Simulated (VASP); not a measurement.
Crystal: Mg3Sb2.

```
CELL_PARAMETERS angstrom
4.58200 0.00000 0.00000
-2.29100 3.96813 0.00000
0.00000 0.00000 7.24400
ATOMIC_POSITIONS crystal
Mg 0.33333 0.66667 0.63000
Mg 0.66667 0.33333 0.37000
Mg 0.00000 0.00000 0.00000
Sb 0.33333 0.66667 0.23500
Sb 0.66667 0.33333 0.76500
```

| Item | Value |
| --- | --- |
| Program | VASP 6.6.1 |
| Task | relaxation of cell and atoms |
| Functional | PBE |
| Potentials or basis | VASP PAW PBE potentials, release 64 (Mg, Sb) |
| Cutoff | 600 eV |
| k mesh | 12 × 12 × 6 |
| Occupations | gaussian, width 0.01 eV |
| Spin | no spin polarisation |

At the start: pressure 1.0 GPa; volume 26.34 Å³/atom.

**Question.** Where does the relaxation end?

**Answer.** Over 9 steps the energy falls by 7.9 meV/atom and the volume is 26.61 Å³/atom (+1.0 %); space group P-3m1 (No. 164, to 0.1 Å) before and after.

The path:
```csv
step,energy change (eV),largest force (eV/Å),pressure (GPa),volume (Å³)
1,0.0000,0.4969,0.96,131.71
2,-0.0268,0.2429,-0.25,134.73
3,-0.0276,0.1921,-0.50,135.41
4,-0.0349,0.1243,-0.24,134.31
5,-0.0381,0.0349,0.12,132.90
6,-0.0394,0.0136,0.01,133.09
7,-0.0395,0.0132,-0.04,133.17
8,-0.0395,0.0121,-0.03,133.17
9,-0.0395,0.0047,0.02,133.03
```

Final structure:
```
Mg Sb
1.0
     4.59541    0.00000    0.00000
    -2.29770    3.97974    0.00000
     0.00000    0.00000    7.27405
Mg Sb
3 2
Direct
  0.33333 0.66667 0.63210
  0.66667 0.33333 0.36790
  0.00000 0.00000 0.00000
  0.33333 0.66667 0.22534
  0.66667 0.33333 0.77466
```

The PBE cell relaxation behind this (5 atoms in its input) took 24 min (wall time) on one MPI rank of AMD EPYC 9755. The command was `mpirun -np 1 vasp_std > vasp.out`. The host was shared with other jobs.
